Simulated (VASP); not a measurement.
# In3Ga5N8 (Cm) in VASP: single point with PBEsol

Aim: the single point of In3Ga5N8 with PBEsol.

Program: VASP 6.6.1. These are calculated values, not measurements. Logs are shortened: lines on timing, memory, paths and dates and some standing lists are left out, and cuts for length are marked.

## (1) The cell of the first run

It takes space group Cm (No. 8, monoclinic). The conventional cell has a = 11.549 Å, b = 6.615 Å, c = 5.363 Å, α = 90.00°, β = 90.13°, γ = 90.00°. Within 2.8 Å of In (site symmetry 1) lie 4 N at 2.10 to 2.15 Å. In (site symmetry m) has 4 N at 2.13 to 2.14 Å within 2.8 Å. Within 2.5 Å of Ga (site symmetry m) lie 4 N at 1.92 to 2.00 Å. Ga (site symmetry m) has 4 N at 1.91 to 1.98 Å within 2.5 Å. Within 2.6 Å of Ga (site symmetry m) lie 4 N at 1.93 to 2.03 Å. Within 2.6 Å of Ga (site symmetry 1) lie 4 N at 1.96 to 2.02 Å. Within 2.6 Å of N (site symmetry 1) lie 2 Ga at 1.96 Å and 2 In at 2.13 to 2.15 Å. Within 2.7 Å of N (site symmetry m) lie 4 Ga at 2.00 to 2.03 Å.

## (2) Single point, PBEsol

INCAR reads:

```
  PREC = Accurate
  ENCUT = 520
  EDIFF = 1E-6
  ISMEAR = 0
  SIGMA = 0.02
  LREAL = Auto
  LASPH = T
  NELM = 100
  ALGO = Normal
  ISIF = 2
  LWAVE = F
  LCHARG = T
  GGA = PS
  LELF = T
  LVHAR = T
  NBANDS = 86
```

KPOINTS reads:

```
regular mesh
0
Gamma
  4 2 2
```

POSCAR reads:

```
In3Ga5N8
1.0
   -0.0051954492     -0.0029995940     -5.3632241054
    3.3471450019      5.7515020957      0.0063985462
    3.3073744239     -5.7285405418      0.0000000000
In Ga N
3 5 8
Direct
    0.0012424251      0.1601697250      0.3248532857
    0.0012424251      0.1601697250      0.8353164393
    0.5014768896      0.3425924847      0.6712962424
    0.0047463432      0.6654079517      0.3327039758
    0.0019078238      0.6712474917      0.8356237458
    0.4999866286      0.3387029891      0.1693514945
    0.5021334005      0.8290335085      0.6650577597
    0.5021334005      0.8290335085      0.1639757488
    0.6011839474      0.1551440694      0.3123587104
    0.6011839474      0.1551440694      0.8427853591
    0.6318286096      0.6678670353      0.3339335176
    0.6365574175      0.6914316029      0.8457158014
    0.1041674787      0.3546644189      0.6773322094
    0.1400999182      0.3574533144      0.1787266572
    0.1350546724      0.8109690528      0.6547415617
    0.1350546724      0.8109690528      0.1562274911
```

Potentials or basis: VASP PAW PBE potentials, release 64 (In_d, Ga_d, N).

On the command line:

```console
$ cat potpaw_PBE.64/In_d/POTCAR potpaw_PBE.64/Ga_d/POTCAR potpaw_PBE.64/N/POTCAR > POTCAR
$ mpirun -np 1 vasp_std > vasp.out
```

OUTCAR:

```text
PREC = Accurate
   ENCUT = 520
   EDIFF = 1E-6
   ISMEAR = 0
   LREAL = Auto
   LASPH = T
   NELM = 100
   ISIF = 2
   GGA = PS

 ion  position               nearest neighbor table
   1  0.001  0.160  0.325-  13 2.10  14 2.11  16 2.14   9 2.15   2 3.24   5 3.25   8 3.29   6 3.29
                             8 3.30   6 3.31   4 3.32   4 3.34   3 3.34   3 3.34   2 3.38   5 3.40
   2  0.001  0.160  0.835-  13 2.10  14 2.11  15 2.14  10 2.15   1 3.24   5 3.25   7 3.29   6 3.29
                             7 3.30   6 3.31   4 3.32   4 3.34   3 3.34   3 3.34   1 3.38   5 3.40
   3  0.501  0.343  0.671-  10 2.13   9 2.13  13 2.13  12 2.14   8 3.26   7 3.26   5 3.28   5 3.29
                             6 3.31   6 3.31   2 3.34   1 3.34   2 3.34   1 3.34   7 3.40   8 3.40
   4  0.005  0.665  0.333-  14 1.92  16 1.98  15 1.98  11 2.00   1 3.32   2 3.32   2 3.34   1 3.34

   5  0.002  0.671  0.836-  13 1.91  12 1.96  15 1.98  16 1.98   2 3.25   1 3.25   3 3.28   3 3.29
                             1 3.40   2 3.40
   6  0.500  0.339  0.169-  14 1.93  10 1.96   9 1.96  11 2.03   2 3.29   1 3.29   2 3.31   1 3.31
                             3 3.31   3 3.31
   7  0.502  0.829  0.665-  10 1.96  12 1.97  15 1.97  11 2.02   3 3.26   2 3.29   2 3.30   3 3.40

   8  0.502  0.829  0.164-   9 1.96  12 1.97  16 1.97  11 2.02   3 3.26   1 3.29   1 3.30   3 3.40

   9  0.601  0.155  0.312-   6 1.96   8 1.96   3 2.13   1 2.15
  10  0.601  0.155  0.843-   6 1.96   7 1.96   3 2.13   2 2.15
  11  0.632  0.668  0.334-   4 2.00   8 2.02   7 2.02   6 2.03
  12  0.637  0.691  0.846-   5 1.96   7 1.97   8 1.97   3 2.14
  13  0.104  0.355  0.677-   5 1.91   1 2.10   2 2.10   3 2.13
  14  0.140  0.357  0.179-   4 1.92   6 1.93   1 2.11   2 2.11
  15  0.135  0.811  0.655-   7 1.97   5 1.98   4 1.98   2 2.14
  16  0.135  0.811  0.156-   8 1.97   5 1.98   4 1.98   1 2.14

  LATTYP: Found a base centered monoclinic cell.
 ALAT       =    11.5489343894
 B/A-ratio  =     0.5727583710
 C/A-ratio  =     0.4643915430
 COS(beta)  =    -0.0022266522

  Lattice vectors:

 A1 = (   3.3471450019,   5.7515020957,   0.0063985462)
 A2 = (   6.6545194258,   0.0229615539,   0.0063985462)
 A3 = (  -0.0051954492,  -0.0029995940,  -5.3632241054)

Analysis of symmetry for initial positions (statically):
=====================================================================
 Subroutine PRICEL returns:
 Original cell was already a primitive cell.

 Routine SETGRP: Setting up the symmetry group for a
 base centered monoclinic supercell.

 Subroutine GETGRP returns: Found  2 space group operations
 (whereof  2 operations were pure point group operations)
 out of a pool of  4 trial point group operations.

The static configuration has the point symmetry C_1h.

Analysis of symmetry for dynamics (positions and initial velocities):
=====================================================================
 Subroutine PRICEL returns:
 Original cell was already a primitive cell.

 Routine SETGRP: Setting up the symmetry group for a
 base centered monoclinic supercell.

 Subroutine GETGRP returns: Found  2 space group operations
 (whereof  2 operations were pure point group operations)
 out of a pool of  4 trial point group operations.

The dynamic configuration has the point symmetry C_1h.

 Subroutine INISYM returns: Found  2 space group operations
 (whereof  2 operations are pure point group operations),
 and found     1 'primitive' translations

----------------------------------------------------------------------------------------

                                     Primitive cell

  volume of cell :     204.8568

  direct lattice vectors                    reciprocal lattice vectors
    -0.005195449 -0.002999594 -5.363224105     0.000178927  0.000103303 -0.186455240
     3.347145002  5.751502096  0.006398546     0.149975224  0.086588236 -0.000193712
     3.307374424 -5.728540542  0.000000000     0.150576272 -0.087629281 -0.000096856

  length of vectors
     5.363227461  6.654562116  6.614748848     0.186455355  0.173176580  0.174218581

  position of ions in fractional coordinates (direct lattice)
     0.001242425  0.160169725  0.324853286
     0.001242425  0.160169725  0.835316439
     0.501476890  0.342592485  0.671296242
     0.004746343  0.665407952  0.332703976
     0.001907824  0.671247492  0.835623746
     0.499986629  0.338702989  0.169351494
[... 8 lines left out ...]
     0.135054672  0.810969053  0.654741562
     0.135054672  0.810969053  0.156227491

  ion indices of the primitive-cell ions
   primitive index   ion index
                 1           1
                 2           2
                 3           3
                 4           4
                 5           5
                 6           6
[... 8 lines left out ...]
                15          15
                16          16

----------------------------------------------------------------------------------------

 KPOINTS: regular mesh

Automatic generation of k-mesh.
 Grid dimensions read from file:
 generate k-points for:    4    2    2

 Generating k-lattice:

  Cartesian coordinates                     Fractional coordinates (reciprocal lattice)
     0.000044732  0.000025826 -0.046613810     0.250000000  0.000000000 -0.000000000
     0.074987612  0.043294118 -0.000096856     0.000000000  0.500000000  0.000000000
     0.075288136 -0.043814641 -0.000048428    -0.000000000  0.000000000  0.500000000

  Length of vectors
     0.046613839  0.086588290  0.087109290

  Shift w.r.t. Gamma in fractional coordinates (k-lattice)
     0.000000000  0.000000000  0.000000000

 Subroutine IBZKPT returns following result:
 ===========================================

 Found      9 irreducible k-points:

 Following reciprocal coordinates:
            Coordinates               Weight
  0.000000  0.000000  0.000000      1.000000
  0.250000  0.000000  0.000000      2.000000
  0.500000  0.000000  0.000000      1.000000
  0.000000  0.500000  0.000000      1.000000
  0.250000  0.500000  0.000000      2.000000
  0.500000  0.500000  0.000000      1.000000
 -0.000000 -0.000000  0.500000      2.000000
  0.250000  0.000000  0.500000      4.000000
  0.500000 -0.000000  0.500000      2.000000
   k-points           NKPTS =      9   k-points in BZ     NKDIM =      9   number of bands    NBANDS=     86
   number of dos      NEDOS =    301   number of ions     NIONS =     16
   total plane-waves  NPLWV = 100000
   dimension x,y,z NGX =    40 NGY =   50 NGZ =   50
   dimension x,y,z NGXF=    80 NGYF=  100 NGZF=  100
   ions per type =               3   5   8
   NGX,Y,Z   is equivalent  to a cutoff of  12.40, 12.49, 12.57 a.u.
   NGXF,Y,Z  is equivalent  to a cutoff of  24.80, 24.98, 25.13 a.u.
 SYSTEM =  unknown system
   PREC   = accura    normal or accurate (medium, high low for compatibility)
   ISTART =      0    job   : 0-new  1-cont  2-samecut
   ICHARG =      2    charge: 1-file 2-atom 10-const
   ISPIN  =      1    spin polarized calculation?
   LNONCOLLINEAR =      F non collinear calculations
   LSORBIT =      F    spin-orbit coupling
   LASPH  =      T    aspherical Exc in radial PAW
   ENCUT  =  520.0 eV  38.22 Ry    6.18 a.u.   9.97 12.37 12.30*2*pi/ulx,y,z
   NELM   =    100;   NELMIN=  2; NELMDL= -5     # of ELM steps
   EDIFF  = 0.1E-05   stopping-criterion for ELM
   LREAL  =      T    real-space projection
   EDIFFG = 0.1E-04   stopping-criterion for IOM
   NSW    =      0    number of steps for IOM
   IBRION =     -1    ionic relax: 0-MD 1-quasi-New 2-CG
   NFREE  =      0    steps in history (QN), initial steepest desc. (CG)
   ISIF   =      2    stress and relaxation
   ISYM   =      2    0-nonsym 1-usesym 2-fastsym
   POTIM  = 0.5000    time-step for ionic-motion
   TEBEG  =    0.0;   TEEND  =   0.0 temperature during run
   PSTRESS=    0.0 pullay stress
   NELECT =     144.0000    total number of electrons
   NUPDOWN=      -1.0000    fix difference up-down
   EMIN   =  10.00;   EMAX   =-10.00  energy-range for DOS
   EFERMI =   0.00;   METHOD = LEGACY
   ISMEAR =     0;   SIGMA  =   0.02  broadening in eV -4-tet -1-fermi 0-gaus
   EFERMI_NEDOS =   21; number of points for ismear=-14 and -15
   IALGO  =     38    algorithm
   IMIX   =      4    mixing-type and parameters
     AMIX     =   0.40;   BMIX     =  1.00
     AMIX_MAG =   1.60;   BMIX_MAG =  1.00
  volume/ion in A,a.u.               =      12.80        86.40
  Fermi-wavevector in a.u.,A,eV,Ry     =   1.455612  2.750707 28.828096  2.118805
  Thomas-Fermi vector in A             =   2.572626
   LORBIT       =      0    0 simple, 1 ext, 2 COOP (PROOUT), +10 PAW based schemes
   GGA     = PS    functional components
   LHFCALC =     F    Hartree Fock is set to
   AEXX    =    0.0000 exact exchange contribution
   IVDW    =     0    specifies the selected vdW correction
   LEPSILON=     F    determine dielectric tensor
   LRPA    =     F    only Hartree local field effects (RPA)
 non-spin polarized calculation
 Gauss-broadening in eV      SIGMA  =   0.02
  energy-cutoff  :      520.00
  volume of cell :      204.86
 maximum number of plane-waves:      5560
 NGX is ok and might be reduce to    40
   NGX = 19   NGY = 25   NGZ = 25

 number of electron     144.0000012 magnetization

 Free energy of the ion-electron system (eV)
  ---------------------------------------------------
  ext. energy  EPLUGINS =         0.00000000
  ---------------------------------------------------
  free energy    TOTEN  =       -99.41827258 eV

  energy without entropy =      -99.41827258  energy(sigma->0) =      -99.41827258

 E-fermi :   6.0927     XC(G=0): -11.5471

 val. band max:        5.9777112112   @ k =   0.0000   0.0000   0.0000
 cond. band min:       6.6801872036   @ k =   0.0000   0.0000   0.0000
 fundamental gap:      0.7024759923
 Fermi energy:         6.0927197842

 k-point     1 :       0.0000    0.0000    0.0000
  band No.  band energies     occupation
      1      -9.6061      2.00000
      2      -9.2699      2.00000
      3      -9.1538      2.00000
      4      -9.0869      2.00000
      5      -9.0810      2.00000
      6      -8.9842      2.00000
[... 76 lines left out ...]
     83      11.7110      0.00000
     84      13.2673      0.00000

 k-point     2 :       0.2500    0.0000    0.0000
  band No.  band energies     occupation
      1      -9.4833      2.00000
      2      -9.2405      2.00000
      3      -9.1370      2.00000
      4      -9.0504      2.00000
      5      -9.0477      2.00000
      6      -8.9877      2.00000
[... 598 lines left out ...]
     83      12.8333      0.00000
     84      12.9793      0.00000

 k-point     9 :       0.5000   -0.0000    0.5000
  band No.  band energies     occupation
      1      -9.2124      2.00000
      2      -9.1561      2.00000
      3      -9.0995      2.00000
      4      -9.0137      2.00000
      5      -8.9849      2.00000
      6      -8.9595      2.00000
[... 76 lines left out ...]
     83      12.8212      0.00000
     84      12.9188      0.00000
 [bands above 84 left out]

------------------------ aborting loop because EDIFF is reached ----------------------------------------

  FORCE on cell =-STRESS in cart. coord.  units (eV):
  Direction    XX          YY          ZZ          XY          YZ          ZX
  --------------------------------------------------------------------------------------
  -------------------------------------------------------------------------------------
  Total        0.1085059      0.1665370     -0.5366152     -0.0502564     -0.0046737     -0.0080935
  in kB        0.8486207      1.3024793     -4.1968470     -0.3930531     -0.0365525     -0.0632987
  external PRESSURE =      -0.6819157 kB  Pullay stress =       0.0000000 kB

 VOLUME and BASIS-vectors are now :
 -----------------------------------------------------------------------------
  energy-cutoff  :      520.00
  volume of cell :      204.86
      direct lattice vectors                 reciprocal lattice vectors
    -0.005195449 -0.002999594 -5.363224105     0.000178927  0.000103303 -0.186455240
     3.347145002  5.751502096  0.006398546     0.149975224  0.086588236 -0.000193712
     3.307374424 -5.728540542  0.000000000     0.150576272 -0.087629281 -0.000096856

 POSITION                                       TOTAL-FORCE (eV/Angst)
 -----------------------------------------------------------------------------------
      1.61052     -0.93972     -0.00564         0.018403      0.008483     -0.002885
      3.29881     -3.86393     -0.00564         0.016548      0.011696     -0.002885
      3.36433     -1.87663     -2.68734        -0.000861     -0.000497      0.005397
      3.32757      1.92117     -0.02120        -0.019871     -0.011472     -0.006512
      5.01047     -0.92623     -0.00594        -0.026124     -0.015083     -0.002795
      1.69120      0.97641     -2.67937        -0.023399     -0.013509      0.017284
[... 8 lines left out ...]
      4.87920      0.91317     -0.71914        -0.008923     -0.005378     -0.016695
      3.23043      3.76893     -0.71914        -0.009119     -0.005038     -0.016695
 -----------------------------------------------------------------------------------
    total drift:                                0.024726      0.014222      0.016269

  FREE ENERGIE OF THE ION-ELECTRON SYSTEM (eV)
  ---------------------------------------------------
  free  energy   TOTEN  =       -99.4182725761 eV

  energy  without entropy=      -99.4182725761  energy(sigma->0) =      -99.41827258
```

Run time: 5.8 min. Hardware: 1 thread of Intel Xeon Platinum 8488C (Sapphire Rapids), shared host; peak memory 0.36 GiB.

What came out:

| Quantity | Value |
| --- | --- |
| Free energy | -99.4183 eV |
| Pressure | -0.1 GPa |
| Largest force | 0.044 eV/Å |
| Band gap on the k mesh | 0.70 eV, direct |

Forces on the atoms (eV/Å):
```
In   0.018  0.008 -0.003
In   0.017  0.012 -0.003
In  -0.001  0.000  0.005
Ga  -0.020 -0.011 -0.007
Ga  -0.026 -0.015 -0.003
Ga  -0.023 -0.014  0.017
Ga   0.022 -0.007  0.004
Ga   0.004  0.022  0.004
N   -0.016  0.006  0.033
N   -0.003 -0.017  0.033
N   -0.002 -0.001 -0.015
N    0.012  0.007 -0.031
N    0.019  0.011  0.037
N    0.018  0.010 -0.039
N   -0.009 -0.005 -0.017
N   -0.009 -0.005 -0.017
```

Stress tensor (GPa, compression positive):
```
 0.08 -0.04 -0.01
-0.04  0.13  0.00
-0.01  0.00 -0.42
```

Caveat: the k points lie up to 0.55 Å⁻¹ apart; the PAW data sets were made with another functional, which shifts forces and pressure a little; spin-orbit coupling is left out, which moves the levels of the heavy elements.
